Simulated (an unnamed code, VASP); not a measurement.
**Cu2O in VASP and in the unnamed code**

Contents of INCAR:

```
SYSTEM = Cu2O
PREC = Accurate
ENCUT = 600
EDIFF = 1E-6
ISMEAR = 0
SIGMA = 0.02
LREAL = .FALSE.
LASPH = .TRUE.
NELM = 120
ALGO = Normal
ISIF = 2
LWAVE = .FALSE.
LCHARG = .FALSE.
GGA = PE
NBANDS = 37
GGA_COMPAT = .FALSE.
```

The input KPOINTS:

```
regular mesh
0
G
  8 8 8
  0 0 0
```

File POSCAR:

```
Cu2O
1.0
    4.2548215079      0.0000000000      0.0000000000
    0.0000000000      4.2548215079      0.0000000000
    0.0000000000      0.0000000000      4.2548215079
Cu O
4 2
Direct
    0.2500000000      0.2500000000      0.2500000000
    0.2500000000      0.7500000000      0.7500000000
    0.7500000000      0.7500000000      0.2500000000
    0.7500000000      0.2500000000      0.7500000000
    0.0000000000      0.0000000000      0.0000000000
    0.5000000000      0.5000000000      0.5000000000
```

Input for the unnamed code:

```yaml
crystal:
  lattice:
    - [4.2548215079, 0.0, 0.0]
    - [0.0, 4.2548215079, 0.0]
    - [0.0, 0.0, 4.2548215079]
  atoms:
    - { symbol: Cu, position: [0.25, 0.25, 0.25] }
    - { symbol: Cu, position: [0.25, 0.75, 0.75] }
    - { symbol: Cu, position: [0.75, 0.75, 0.25] }
    - { symbol: Cu, position: [0.75, 0.25, 0.75] }
    - { symbol: O, position: [0.0, 0.0, 0.0] }
    - { symbol: O, position: [0.5, 0.5, 0.5] }
basis:
  ecutwfc: 420
kpoints:
  mp_grid: { grid: [8, 8, 8] }
hamiltonian:
  xc: pbe
scf:
  occupations: { method: gaussian, width: 0.02 }
output:
  forces: true
  stress: true
  eigenvalues: true
```

Alike in both runs: task single point; functional PBE; k mesh 8 × 8 × 8; occupations gaussian, width 0.02 eV; no spin polarisation.

|  | VASP | unnamed code |
| --- | --- | --- |
| version | VASP 6.6.1 | unnamed code |
| potentials or method | VASP PAW PBE potentials, release 64 (Cu, O) | scalar-relativistic, plane waves, PAW |
| plane-wave cutoff (eV) | 600 | 420 |
| valence electrons in the cell | 56 | 88 |

VASP gave:

- gap on the k mesh at the Fermi level (eV): 0.55
- least direct gap on the mesh (eV): 0.55
- pressure (GPa): 4.5

**Question.** Estimate the unnamed code's values.

**Answer.** gap on the k mesh at the Fermi level (eV): 0.54; least direct gap on the mesh (eV): 0.54; pressure (GPa): 3.7.

VASP's potentials hold 56 valence electrons a cell and the unnamed code's 88, so a difference there can come from the potentials and not from the codes.

Run times:

- unnamed code: 8.7 s of wall time on 1 thread of an Arm Neoverse V1, started by `dft run input.yaml --threads 1 --pin off --max-ram 2560MiB --backend cpu --events-out ev --progress --plain --runs-dir out`.

Each run was timed once on a host shared with other jobs, which can slow it. A run may also have computed things that aren't shown. The unnamed code was a development build.
